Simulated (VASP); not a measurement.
A run of VASP 6.6.1 is set up as follows.

File INCAR:

```
SYSTEM = CO2
PREC = Accurate
ENCUT = 1000
EDIFF = 1E-6
ISMEAR = 0
SIGMA = 0.01
LREAL = .FALSE.
LASPH = .TRUE.
NELM = 120
ALGO = Normal
ISIF = 2
LWAVE = .FALSE.
LCHARG = .FALSE.
GGA = RP
NBANDS = 15
GGA_COMPAT = .FALSE.
NELMDL = -8
```

The input KPOINTS:

```
Automatic mesh
0
G
  1 1 1
  0 0 0
```

Contents of POSCAR:

```
CO2
1.0
   12.0000000000      0.0000000000      0.0000000000
    0.0000000000     12.5000000000      0.0000000000
    0.0000000000      0.0000000000     13.0000000000
C O
1 2
Direct
    0.5000000000      0.5000000000      0.5000000000
    0.5000000000      0.5000000000      0.5900471973
    0.5000000000      0.5000000000      0.4099528027
```

Potentials or basis: VASP PAW PBE potentials, release 64 (C_h, O_h).

Command:

```bash
$ cat potpaw_PBE.64/C_h/POTCAR potpaw_PBE.64/O_h/POTCAR > POTCAR
$ mpirun -np 1 vasp_gam > vasp.out
```

Problem. Predict the gap between the frontier levels.

Solution. 7.94 eV.

Problem. Predict the largest force.

Solution. 0.425 eV/Å.

Forces in eV/Å, atoms in the order of the input:
```
C    0.000  0.000  0.000
O    0.000  0.000  0.425
O    0.000  0.000 -0.425
```

Caveat: the PAW data sets were made with another functional, which shifts forces and pressure a little.

The RPBE single point behind this (3 atoms in its input) took 5.1 min (wall time) on one MPI rank of Intel Xeon Platinum 8375C (Ice Lake). The host was shared with other jobs, which can slow a run.
